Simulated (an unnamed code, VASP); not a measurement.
One calculation of Cs, two programs

File INCAR:

```
  ALGO = Normal
  EDIFF = 1E-6
  ENCUT = 520
  ISIF = 2
  ISMEAR = -1
  LASPH = True
  LCHARG = True
  LELF = True
  LREAL = False
  LVHAR = True
  LWAVE = False
  NBANDS = 10
  NELM = 100
  PREC = Accurate
  SIGMA = 0.1
```

File KPOINTS:

```
k-points
0
Gamma
  3 3 3
```

Contents of POSCAR:

```
Cs
1.0
   -2.8840810378      2.8840810378      2.8840810378
    2.8840810378     -2.8840810378      2.8840810378
    2.8840810378      2.8840810378     -2.8840810378
Cs
1
Direct
    0.0000000000      0.0000000000      0.0000000000
```

Input for the unnamed code:

```yaml
crystal:
  lattice:
    - [-2.8840810378, 2.8840810378, 2.8840810378]
    - [2.8840810378, -2.8840810378, 2.8840810378]
    - [2.8840810378, 2.8840810378, -2.8840810378]
  atoms:
    - { symbol: Cs, position: [0.0, 0.0, 0.0] }
hamiltonian:
  xc: lda
  pseudopotentials:
    kind: paw
    paw:
      Cs: "pseudopotentials/Cs.paw"
basis:
  ecutwfc: 420
  fft_grid_basis: typed
kpoints:
  mp_grid: { grid: [3, 3, 3], shift: [0, 0, 0] }
magnetization:
  spin_polarized: false
scf:
  occupations: { method: fermi_dirac, width: 0.1 }
  lower_state_search: "off"
output:
  stress: true
```

Alike in both runs: task single point; functional LDA; k mesh 3 × 3 × 3; occupations fermi-dirac, width 0.1 eV; no spin polarisation.

|  | VASP | unnamed code |
| --- | --- | --- |
| version | VASP 6.6.1 | unnamed code |
| potentials or method | VASP PAW LDA potentials, release 64 (Cs_sv), cutoff 520 eV | plane waves (420 eV) with PAW, scalar-relativistic |
| valence electrons in the cell | 9 | 9 |

```tsv
	VASP	unnamed code	unnamed code less VASP
pressure (GPa)	-0.1	-0.1	+0.01
```

LDA's correlation is that of Perdew and Zunger in VASP and of Perdew and Wang (1992) in the unnamed code.

The k mesh is coarse, so the values compare programs but aren't converged. Neither program's run includes spin-orbit coupling.

How long it took:

|  | unnamed code | VASP |
| --- | --- | --- |
| wall time | 0.32 s | not given |
| run on | 2 threads | 1 core |
| processor | Arm Neoverse V2 | Intel Xeon 6975P-C |
| launch command | `dft run input.yaml --threads 2 --pin off --max-ram 5120MiB --backend cpu --events-out ev --progress --plain --runs-dir out` | `mpirun -np 1 vasp_std > vasp.out` |

Each run was timed once on a shared host, so it is rough. A time includes anything else that the run computed. The unnamed code was a development build.
